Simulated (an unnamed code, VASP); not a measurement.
## CdSe in VASP and in the unnamed code

```
Cd Se
1.0
     2.82578    0.00000    0.00000
     0.00000    2.82578    0.00000
     0.00000    0.00000    6.12688
Cd Se
1 1
Direct
  0.00000 0.00000 0.00000
  0.00000 0.00000 0.50000
```

Alike in both runs: functional PBE; k mesh 14 × 14 × 12; occupations gaussian, width 0.1 eV; no spin polarisation.

The unnamed code relaxed the structure, and its values are those at the end. VASP's run is a single point on that final structure, the one shown.

```csv
,VASP,unnamed code
version,VASP 6.6.1,unnamed code
potentials or method,"VASP PAW PBE potentials, release 64 (Cd, Se)","scalar-relativistic, plane waves, PAW"
plane-wave cutoff (eV),520,420
valence electrons in the cell,18,36
```

VASP gave:

* gap on the k mesh at the Fermi level (eV): none
* pressure (GPa): 0.2

Task: Estimate the unnamed code's values.

Result: gap on the k mesh at the Fermi level (eV): none; pressure (GPa): 0.0.

A gap of «none» marks a metal or a gap that the smearing closes. VASP's potentials hold 18 valence electrons a cell and the unnamed code's 36, so a difference there can come from the potentials and not from the codes.

Run times:

|  | VASP | unnamed code |
| --- | --- | --- |
| wall time | not given | 245 s |
| run on | 1 core | 1 thread |
| processor | Intel Xeon 6975P-C (Granite Rapids) | Intel Xeon Platinum 8488C (Sapphire Rapids) |
| launch command | `mpirun -np 1 vasp_std > vasp.out` | `dft run input.yaml --threads 1 --pin off --max-ram 2560MiB --backend cpu --events-out ev --progress --plain --runs-dir out` |

Each time is that of a single run on a shared host, so it is rough. The unnamed code's time covers its whole relaxation, of 18 steps. The unnamed code was a development build.
